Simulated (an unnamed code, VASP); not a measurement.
# One calculation of BiTe, two programs

```
Bi Te
1.0
     0.00000    3.59263    3.59263
     3.59263    0.00000    3.59263
     3.59263    3.59263    0.00000
Bi Te
1 1
Direct
  0.00000 0.00000 0.00000
  0.75000 0.75000 0.75000
```

Alike in both runs: functional r2SCAN; k mesh 4 × 4 × 4; occupations gaussian, width 0.1 eV; no spin polarisation.

The unnamed code relaxed the structure, and its values are those at the end. VASP's run is a single point on that final structure, the one shown.

```csv
,VASP,unnamed code
version,VASP 6.6.1,unnamed code
potentials or method,"VASP PAW PBE potentials, release 64 (Bi_d, Te)","scalar-relativistic, plane waves, PAW"
plane-wave cutoff (eV),520,500
valence electrons in the cell,21,31
```

```csv
,VASP,unnamed code,unnamed code less VASP
gap on the k mesh at the Fermi level (eV),none,none,-
pressure (GPa),0.3,0.3,+0.02
```

VASP's potentials were made for PBE, not for r2SCAN. A gap of «none» marks a metal or a gap that the smearing closes. With one functional, cell and mesh, what is left measures potentials, basis and numerics. VASP's potentials hold 21 valence electrons a cell and the unnamed code's 31, so a difference there can come from the potentials and not from the codes.

The k mesh is coarse, so the values compare programs but aren't converged. Neither program's run includes spin-orbit coupling.

Cost of the runs:

- unnamed code: 23 s of wall time on 1 thread of an Arm Neoverse V2, started by `dft run input.yaml --threads 1 --pin off --max-ram 3072MiB --backend cpu --events-out ev --progress --plain --runs-dir out`.

Each run was timed once on a host shared with other jobs, which can slow it. The unnamed code's time covers its whole relaxation, of 5 steps. The unnamed code was a development build.
